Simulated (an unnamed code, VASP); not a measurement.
**Ti36H: VASP beside the unnamed code**

```
Ti H
1.0
     8.81807    0.00000    0.00000
    -4.40904    7.63667    0.00000
     0.00000    0.00000    9.29704
Ti H
36 1
Direct
  0.10738 0.22012 0.12637
  0.22071 0.10733 0.37569
  0.11195 0.22178 0.62729
  0.22274 0.11068 0.87472
  0.11092 0.55593 0.12822
  0.22070 0.44652 0.37567
  0.11162 0.55466 0.62842
  0.22272 0.44335 0.87475
  0.11097 0.88791 0.12819
  0.22220 0.77765 0.37612
  0.11165 0.88852 0.62844
  0.22272 0.77696 0.87538
  0.44664 0.22023 0.12633
  0.55640 0.11071 0.37376
  0.44467 0.22170 0.62730
  0.55567 0.11031 0.87352
  0.44669 0.55929 0.12637
  0.55978 0.44641 0.37570
  0.44462 0.55445 0.62731
  0.55549 0.44336 0.87471
  0.44491 0.88884 0.12593
  0.55640 0.77871 0.37377
  0.44464 0.88805 0.62660
  0.55571 0.77662 0.87354
  0.77786 0.22171 0.12591
  0.88835 0.11069 0.37379
  0.77824 0.22171 0.62658
  0.88955 0.11038 0.87352
  0.77892 0.55588 0.12820
  0.88941 0.44473 0.37606
  0.77797 0.55474 0.62843
  0.88910 0.44336 0.87536
  0.77788 0.88895 0.12591
  0.88948 0.77772 0.37605
  0.77827 0.88802 0.62659
  0.88908 0.77694 0.87539
  0.33372 0.33332 0.25104
```

Alike in both runs: task single point; functional PBE; k mesh 2 × 2 × 2; occupations methfessel-paxton of order 1, width 0.1 eV; no spin polarisation.

|  | VASP | unnamed code |
| --- | --- | --- |
| version | VASP 6.6.1 | unnamed code |
| potentials or method | VASP PAW PBE potentials, release 64 (Ti_sv, H) | plane-wave PAW DFT |
| plane-wave cutoff (eV) | 520 | 420 |
| valence electrons in the cell | 433 | 433 |

```tsv
	VASP	unnamed code	unnamed code less VASP
rms of the force components (eV/Å)	0.060	0.059	-0.0007
```

Atom by atom the forces differ by 0.006 eV/Å (rms over components). The functional is the same, so the differences come from potentials, cutoffs and numerics.

The k mesh is coarse, so the values compare programs but aren't converged.

How long it took:

|  | VASP | unnamed code |
| --- | --- | --- |
| wall time | not given | 3.9 s |
| run on | 1 MPI rank | 2 threads |
| processor | AMD EPYC 7R13 (Zen 3) | AMD EPYC 7R13 (Zen 3) |
| GPUs | 1 NVIDIA H100 GPU | 1 NVIDIA H100 GPU |
| launch command | `mpirun -np 1 vasp_std > vasp.out` | not recorded |

Each time is that of a single run on a shared host, so it is rough. A run may also have computed things that aren't shown. The unnamed code was a development build. These times show the scale of the cost.
